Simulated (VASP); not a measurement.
A run of VASP 6.6.1:

The input INCAR:

```
SYSTEM = GeSb4Se
PREC = Accurate
ENCUT = 600
EDIFF = 1E-6
ISMEAR = 0
SIGMA = 0.1
LREAL = .FALSE.
LASPH = .TRUE.
NELM = 100
ALGO = Normal
ISIF = 3
LWAVE = .FALSE.
LCHARG = .FALSE.
GGA = PE
IBRION = 2
NSW = 100
EDIFFG = -0.01
```

The input KPOINTS:

```
regular mesh
0
G
  8 8 8
  0 0 0
```

Contents of POSCAR:

```
GeSb4Se
1.0
    0.0000000000      4.3670283782      4.3670283782
    4.3670283782      0.0000000000      4.3670283782
    4.3670283782      4.3670283782      0.0000000000
Ge Sb Se
1 4 1
Direct
    0.0000000000      0.0000000000      0.0000000000
    0.6239525568      0.6239525568      0.1281423297
    0.6239525568      0.1281423297      0.6239525568
    0.6239525568      0.6239525568      0.6239525568
    0.1281423297      0.6239525568      0.6239525568
    0.2500000000      0.2500000000      0.2500000000
```

Potentials or basis: VASP PAW PBE potentials, release 64 (Ge_d, Sb, Se).

Command:

```bash
$ cat potpaw_PBE.64/Ge_d/POTCAR potpaw_PBE.64/Sb/POTCAR potpaw_PBE.64/Se/POTCAR > POTCAR
$ mpirun -np 1 vasp_std > vasp.out
```

Hardware: 1 thread of Intel(R) Xeon(R) 6975P-C (Granite Rapids), on a shared host.

Problem. Estimate the wall time of this run.

Solution. It took 6.4 min on 1 thread of Intel(R) Xeon(R) 6975P-C (Granite Rapids) (shared host), peak memory 0.46 GiB. Counts: scf iterations 44, k points 29, ion steps 6.
